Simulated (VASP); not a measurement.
# SrVO3 (Pm-3m) in VASP: notebook

SrVO3 is run at these levels: PBE; tasks: single point.

Everything below comes from runs of VASP 6.6.1. Logs are shortened: lines on timing, memory, paths and dates and some standing lists are left out, and cuts for length are marked.

**1. The cell of the first run**

The structure is cubic, space group Pm-3m (No. 221). The conventional cell has a = 3.852 Å, b = 3.852 Å, c = 3.852 Å, α = 90.00°, β = 90.00°, γ = 90.00°. V (site symmetry m-3m) has 6 O at 1.93 Å within 2.6 Å. Within 2.6 Å of O (site symmetry 4/mmm) lie 2 V at 1.93 Å. Sr (site symmetry m-3m) has 12 O at 2.72 Å and 8 V at 3.34 Å within 3.6 Å.

**2. Single point, PBE**

File INCAR:

```
PREC = Accurate ; ENCUT = 520
EDIFF = 1E-6 ; ISMEAR = 0
SIGMA = 0.047 ; LREAL = F
LASPH = T ; NELM = 60
ALGO = Normal ; ISIF = 2
LWAVE = F ; LCHARG = T
GGA = PE ; LELF = T
LVHAR = T ; NBANDS = 28
```

File KPOINTS:

```
regular mesh
0
Gamma
  6 6 6
```

File POSCAR:

```
SrVO3
1.0
    3.8517973600      0.0000000000      0.0000000000
    0.0000000000      3.8517973600      0.0000000000
    0.0000000000      0.0000000000      3.8517973600
V O Sr
1 3 1
Direct
    0.0000000000      0.0000000000      0.0000000000
    0.5000000000      0.0000000000      0.0000000000
    0.0000000000      0.5000000000      0.0000000000
    0.0000000000      0.0000000000      0.5000000000
    0.5000000000      0.5000000000      0.5000000000
```

Potentials or basis: VASP PAW PBE potentials, release 64 (V_sv, O, Sr_sv).

Started as:

```console
$ cat potpaw_PBE.64/V_sv/POTCAR potpaw_PBE.64/O/POTCAR potpaw_PBE.64/Sr_sv/POTCAR > POTCAR
$ mpirun -np 1 vasp_std > vasp.out
```

OUTCAR:

```text
PREC = Accurate
   ENCUT = 520
   EDIFF = 1E-6
   ISMEAR = 0
   LREAL = F
   LASPH = T
   NELM = 60
   ISIF = 2
   GGA = PE

 ion  position               nearest neighbor table
   1  0.000  0.000  0.000-   2 1.93   3 1.93   4 1.93   4 1.93   3 1.93   2 1.93   5 3.34   5 3.34
                             5 3.34   5 3.34   5 3.34   5 3.34   5 3.34   5 3.34
   2  0.500  0.000  0.000-   1 1.93   1 1.93   5 2.72   5 2.72   5 2.72   5 2.72
   3  0.000  0.500  0.000-   1 1.93   1 1.93   5 2.72   5 2.72   5 2.72   5 2.72
   4  0.000  0.000  0.500-   1 1.93   1 1.93   5 2.72   5 2.72   5 2.72   5 2.72
   5  0.500  0.500  0.500-   2 2.72   3 2.72   4 2.72   2 2.72   3 2.72   2 2.72   4 2.72   2 2.72
                             3 2.72   4 2.72   3 2.72   4 2.72   1 3.34   1 3.34   1 3.34   1 3.34

  LATTYP: Found a simple cubic cell.
 ALAT       =     3.8517973600

  Lattice vectors:

 A1 = (   3.8517973600,   0.0000000000,   0.0000000000)
 A2 = (   0.0000000000,   3.8517973600,   0.0000000000)
 A3 = (   0.0000000000,   0.0000000000,   3.8517973600)

Analysis of symmetry for initial positions (statically):
=====================================================================
 Subroutine PRICEL returns:
 Original cell was already a primitive cell.

 Routine SETGRP: Setting up the symmetry group for a
 simple cubic supercell.

 Subroutine GETGRP returns: Found 48 space group operations
 (whereof 48 operations were pure point group operations)
 out of a pool of 48 trial point group operations.

The static configuration has the point symmetry O_h .

Analysis of symmetry for dynamics (positions and initial velocities):
=====================================================================
 Subroutine PRICEL returns:
 Original cell was already a primitive cell.

 Routine SETGRP: Setting up the symmetry group for a
 simple cubic supercell.

 Subroutine GETGRP returns: Found 48 space group operations
 (whereof 48 operations were pure point group operations)
 out of a pool of 48 trial point group operations.

The dynamic configuration has the point symmetry O_h .

 Subroutine INISYM returns: Found 48 space group operations
 (whereof 48 operations are pure point group operations),
 and found     1 'primitive' translations

----------------------------------------------------------------------------------------

                                     Primitive cell

  volume of cell :      57.1466

  direct lattice vectors                    reciprocal lattice vectors
     3.851797360  0.000000000  0.000000000     0.259619057  0.000000000  0.000000000
     0.000000000  3.851797360  0.000000000     0.000000000  0.259619057  0.000000000
     0.000000000  0.000000000  3.851797360     0.000000000  0.000000000  0.259619057

  length of vectors
     3.851797360  3.851797360  3.851797360     0.259619057  0.259619057  0.259619057

  position of ions in fractional coordinates (direct lattice)
     0.000000000  0.000000000  0.000000000
     0.500000000  0.000000000  0.000000000
     0.000000000  0.500000000  0.000000000
     0.000000000  0.000000000  0.500000000
     0.500000000  0.500000000  0.500000000

  ion indices of the primitive-cell ions
   primitive index   ion index
                 1           1
                 2           2
                 3           3
                 4           4
                 5           5

----------------------------------------------------------------------------------------

 KPOINTS: regular mesh

Automatic generation of k-mesh.
 Grid dimensions read from file:
 generate k-points for:    6    6    6

 Generating k-lattice:

  Cartesian coordinates                     Fractional coordinates (reciprocal lattice)
     0.043269843  0.000000000  0.000000000     0.166666667  0.000000000  0.000000000
     0.000000000  0.043269843  0.000000000     0.000000000  0.166666667  0.000000000
     0.000000000  0.000000000  0.043269843     0.000000000  0.000000000  0.166666667

  Length of vectors
     0.043269843  0.043269843  0.043269843

  Shift w.r.t. Gamma in fractional coordinates (k-lattice)
     0.000000000  0.000000000  0.000000000

 Subroutine IBZKPT returns following result:
 ===========================================

 Found     20 irreducible k-points:

 Following reciprocal coordinates:
            Coordinates               Weight
  0.000000  0.000000  0.000000      1.000000
  0.166667  0.000000  0.000000      6.000000
  0.333333  0.000000  0.000000      6.000000
  0.500000  0.000000  0.000000      3.000000
  0.166667  0.166667  0.000000     12.000000
  0.333333  0.166667  0.000000     24.000000
[... 12 lines left out ...]
  0.500000  0.500000  0.333333      6.000000
  0.500000  0.500000  0.500000      1.000000
   k-points           NKPTS =     20   k-points in BZ     NKDIM =     20   number of bands    NBANDS=     28
   number of dos      NEDOS =    301   number of ions     NIONS =      5
   total plane-waves  NPLWV =  27000
   dimension x,y,z NGX =    30 NGY =   30 NGZ =   30
   dimension x,y,z NGXF=    60 NGYF=   60 NGZF=   60
   ions per type =               1   3   1
   NGX,Y,Z   is equivalent  to a cutoff of  12.95, 12.95, 12.95 a.u.
   NGXF,Y,Z  is equivalent  to a cutoff of  25.90, 25.90, 25.90 a.u.
 SYSTEM =  unknown system
   PREC   = accura    normal or accurate (medium, high low for compatibility)
   ISTART =      0    job   : 0-new  1-cont  2-samecut
   ICHARG =      2    charge: 1-file 2-atom 10-const
   ISPIN  =      1    spin polarized calculation?
   LNONCOLLINEAR =      F non collinear calculations
   LSORBIT =      F    spin-orbit coupling
   LASPH  =      T    aspherical Exc in radial PAW
   ENCUT  =  520.0 eV  38.22 Ry    6.18 a.u.   7.16  7.16  7.16*2*pi/ulx,y,z
   NELM   =     60;   NELMIN=  2; NELMDL= -5     # of ELM steps
   EDIFF  = 0.1E-05   stopping-criterion for ELM
   LREAL  =      F    real-space projection
   EDIFFG = 0.1E-04   stopping-criterion for IOM
   NSW    =      0    number of steps for IOM
   IBRION =     -1    ionic relax: 0-MD 1-quasi-New 2-CG
   NFREE  =      0    steps in history (QN), initial steepest desc. (CG)
   ISIF   =      2    stress and relaxation
   ISYM   =      2    0-nonsym 1-usesym 2-fastsym
   POTIM  = 0.5000    time-step for ionic-motion
   TEBEG  =    0.0;   TEEND  =   0.0 temperature during run
   PSTRESS=    0.0 pullay stress
   NELECT =      41.0000    total number of electrons
   NUPDOWN=      -1.0000    fix difference up-down
   EMIN   =  10.00;   EMAX   =-10.00  energy-range for DOS
   EFERMI =   0.00;   METHOD = LEGACY
   ISMEAR =     0;   SIGMA  =   0.05  broadening in eV -4-tet -1-fermi 0-gaus
   EFERMI_NEDOS =   21; number of points for ismear=-14 and -15
   IALGO  =     38    algorithm
   IMIX   =      4    mixing-type and parameters
     AMIX     =   0.40;   BMIX     =  1.00
     AMIX_MAG =   1.60;   BMIX_MAG =  1.00
  volume/ion in A,a.u.               =      11.43        77.13
  Fermi-wavevector in a.u.,A,eV,Ry     =   1.465568  2.769522 29.223818  2.147890
  Thomas-Fermi vector in A             =   2.581410
   LORBIT       =      0    0 simple, 1 ext, 2 COOP (PROOUT), +10 PAW based schemes
   GGA     = PE    functional components
   LHFCALC =     F    Hartree Fock is set to
   AEXX    =    0.0000 exact exchange contribution
   IVDW    =     0    specifies the selected vdW correction
   LEPSILON=     F    determine dielectric tensor
   LRPA    =     F    only Hartree local field effects (RPA)
 non-spin polarized calculation
 Gauss-broadening in eV      SIGMA  =   0.05
  energy-cutoff  :      520.00
  volume of cell :       57.15
 maximum number of plane-waves:      1568
 NGX is ok and might be reduce to    30
   NGX = 15   NGY = 15   NGZ = 15

 number of electron      41.0000017 magnetization

 Free energy of the ion-electron system (eV)
  ---------------------------------------------------
  ext. energy  EPLUGINS =         0.00000000
  ---------------------------------------------------
  free energy    TOTEN  =       -39.26456207 eV

  energy without entropy =      -39.26211533  energy(sigma->0) =      -39.26333870

 E-fermi :   6.1680     XC(G=0): -11.5284

 val. band max:        6.1486125339   @ k =   0.1667   0.1667   0.0000
 cond. band min:       6.2181947791   @ k =   0.1667   0.1667   0.1667
 fundamental gap:      0.0695822452
 Fermi energy:         6.1680367010

 k-point     1 :       0.0000    0.0000    0.0000
  band No.  band energies     occupation
      1     -59.6606      2.00000
      2     -33.4910      2.00000
      3     -33.4910      2.00000
      4     -33.4910      2.00000
      5     -28.3562      2.00000
      6     -13.5049      2.00000
[... 20 lines left out ...]
     27       9.7881      0.00000
     28      10.8982      0.00000

 k-point     2 :       0.1667    0.0000    0.0000
  band No.  band energies     occupation
      1     -59.6604      2.00000
      2     -33.4996      2.00000
      3     -33.4906      2.00000
      4     -33.4906      2.00000
      5     -28.3485      2.00000
      6     -13.5149      2.00000
[... 20 lines left out ...]
     27      10.2760      0.00000
     28      11.5446      0.00000

 k-point     3 :       0.3333    0.0000    0.0000
  band No.  band energies     occupation
      1     -59.6600      2.00000
      2     -33.5168      2.00000
      3     -33.4898      2.00000
      4     -33.4898      2.00000
      5     -28.3330      2.00000
      6     -13.6105      2.00000
[... 20 lines left out ...]
     27      11.3241      0.00000
     28      12.5682      0.00000

 k-point     4 :       0.5000    0.0000    0.0000
  band No.  band energies     occupation
      1     -59.6599      2.00000
      2     -33.5254      2.00000
      3     -33.4894      2.00000
      4     -33.4894      2.00000
      5     -28.3253      2.00000
      6     -13.6818      2.00000
[... 454 lines left out ...]
     27      12.1862      0.00000
     28      12.2072      0.00000

 k-point    19 :       0.5000    0.5000    0.3333
  band No.  band energies     occupation
      1     -59.6586      2.00000
      2     -33.5214      2.00000
      3     -33.5214      2.00000
      4     -33.5127      2.00000
      5     -28.2866      2.00000
      6     -12.3079      2.00000
[... 20 lines left out ...]
     27      11.9638      0.00000
     28      11.9638      0.00000

 k-point    20 :       0.5000    0.5000    0.5000
  band No.  band energies     occupation
      1     -59.6584      2.00000
      2     -33.5210      2.00000
      3     -33.5210      2.00000
      4     -33.5210      2.00000
      5     -28.2810      2.00000
      6     -12.1482      2.00000
[... 20 lines left out ...]
     27      11.6220      0.00000
     28      11.6220      0.00000

------------------------ aborting loop because EDIFF is reached ----------------------------------------

  FORCE on cell =-STRESS in cart. coord.  units (eV):
  Direction    XX          YY          ZZ          XY          YZ          ZX
  --------------------------------------------------------------------------------------
  -------------------------------------------------------------------------------------
  Total        0.6335443      0.6335443      0.6335443      0.0000000     -0.0000000      0.0000000
  in kB       17.7622205     17.7622205     17.7622205      0.0000000     -0.0000000      0.0000000
  external PRESSURE =      17.7622205 kB  Pullay stress =       0.0000000 kB

 VOLUME and BASIS-vectors are now :
 -----------------------------------------------------------------------------
  energy-cutoff  :      520.00
  volume of cell :       57.15
      direct lattice vectors                 reciprocal lattice vectors
     3.851797360  0.000000000  0.000000000     0.259619057  0.000000000  0.000000000
     0.000000000  3.851797360  0.000000000     0.000000000  0.259619057  0.000000000
     0.000000000  0.000000000  3.851797360     0.000000000  0.000000000  0.259619057

 POSITION                                       TOTAL-FORCE (eV/Angst)
 -----------------------------------------------------------------------------------
      0.00000      0.00000      0.00000         0.000000      0.000000      0.000000
      1.92590      0.00000      0.00000         0.000000      0.000000      0.000000
      0.00000      1.92590      0.00000         0.000000      0.000000      0.000000
      0.00000      0.00000      1.92590         0.000000      0.000000      0.000000
      1.92590      1.92590      1.92590         0.000000      0.000000      0.000000
 -----------------------------------------------------------------------------------
    total drift:                                0.000000     -0.000000      0.000000

  FREE ENERGIE OF THE ION-ELECTRON SYSTEM (eV)
  ---------------------------------------------------
  free  energy   TOTEN  =       -39.2645620665 eV

  energy  without entropy=      -39.2621153281  energy(sigma->0) =      -39.26333870
```

Run time: 34 s. Hardware: 1 thread of AMD EPYC 7R13 (Zen 3), shared host; peak memory 0.16 GiB.

Results:

| Quantity | Value |
| --- | --- |
| Free energy | -39.2646 eV |
| Pressure | 1.8 GPa |

Levels at points of the mesh, in eV from the Fermi level:
| k point | band 17 | band 18 | band 19 | band 20 | band 21 | band 22 | band 23 | band 24 |
| --- | --- | --- | --- | --- | --- | --- | --- | --- |
| (0.00, 0.00, 0.00) | -3.18 | -2.36 | -2.36 | -2.36 | -0.90 | -0.90 | -0.90 | 1.29 |
| (0.50, 0.00, 0.00) | -4.48 | -4.02 | -2.80 | -2.80 | -0.78 | 1.00 | 1.00 | 1.31 |
| (0.50, 0.50, 0.00) | -4.05 | -3.56 | -3.56 | -2.06 | 0.97 | 0.97 | 1.33 | 2.31 |
| (0.50, 0.50, 0.50) | -5.82 | -1.97 | -1.97 | -1.97 | 1.56 | 1.56 | 1.56 | 5.25 |

Caveat: an odd number of electrons without spin polarisation forces a metal; a magnetic or distorted state may lie lower; the run has no spin polarisation; semilocal functionals often make such compounds metallic where correlation or magnetic order opens a gap, which also shifts bond lengths.

**3. Single point, PBE, collinear spin, ferromagnetic start**

File INCAR:

```
SYSTEM = SrVO3
PREC = Accurate ; ENCUT = 520
EDIFF = 1E-6 ; ISMEAR = 0
SIGMA = 0.047 ; LREAL = .FALSE.
LASPH = .TRUE. ; NELM = 150
ALGO = Normal ; ISIF = 2
LWAVE = .FALSE. ; LCHARG = .TRUE.
ISPIN = 2 ; MAGMOM = 2 0 0 0 0
LORBIT = 11 ; LMAXMIX = 4
GGA = PE ; LELF = .TRUE.
LVHAR = .TRUE. ; NBANDS = 32
```

File KPOINTS:

```
regular mesh
0
G
  6 6 6
  0 0 0
```

POSCAR is that of step 2.

Potentials or basis: VASP PAW PBE potentials, release 64 (V_sv, O, Sr_sv).

Started as:

```console
$ cat potpaw_PBE.64/V_sv/POTCAR potpaw_PBE.64/O/POTCAR potpaw_PBE.64/Sr_sv/POTCAR > POTCAR
$ mpirun -np 1 vasp_std > vasp.out
```

It took 1.8 min on 1 thread of AMD EPYC 7R13 (Zen 3), shared host; peak memory 0.19 GiB.

It converged, with:

* Free energy: -39.2699 eV
* Pressure: 2.1 GPa
* Net moment: 0.50 μB per cell
* Site moments: V +0.48; O -0.01; Sr +0.00 μB
* Valence electrons inside the program's atomic spheres: V 11.57; O 5.04; Sr 8.02

Levels at points of the mesh, in eV from the Fermi level:
Spin up:
```
           k point  band 18  band 19  band 20  band 21  band 22  band 23
(0.00, 0.00, 0.00)    -2.35    -2.35    -2.35    -1.18    -1.18    -1.18
(0.50, 0.00, 0.00)    -4.02    -2.79    -2.79    -1.07     0.76     0.76
(0.50, 0.50, 0.00)    -3.56    -3.56    -2.06     0.73     0.73     1.07
(0.50, 0.50, 0.50)    -1.96    -1.96    -1.96     1.30     1.30     1.30
```
Spin down:
| k point | band 18 | band 19 | band 20 | band 21 | band 22 | band 23 |
| --- | --- | --- | --- | --- | --- | --- |
| (0.00, 0.00, 0.00) | -2.36 | -2.36 | -2.36 | -0.63 | -0.63 | -0.63 |
| (0.50, 0.00, 0.00) | -4.03 | -2.80 | -2.80 | -0.50 | 1.24 | 1.24 |
| (0.50, 0.50, 0.00) | -3.56 | -3.56 | -2.06 | 1.22 | 1.22 | 1.60 |
| (0.50, 0.50, 0.50) | -1.97 | -1.97 | -1.97 | 1.82 | 1.82 | 1.82 |

Caveat: semilocal functionals often make such compounds metallic where correlation or magnetic order opens a gap, which also shifts bond lengths. With open d or f shells a metallic result of PBE can be an artefact of self-interaction; +U or a hybrid may open a gap.
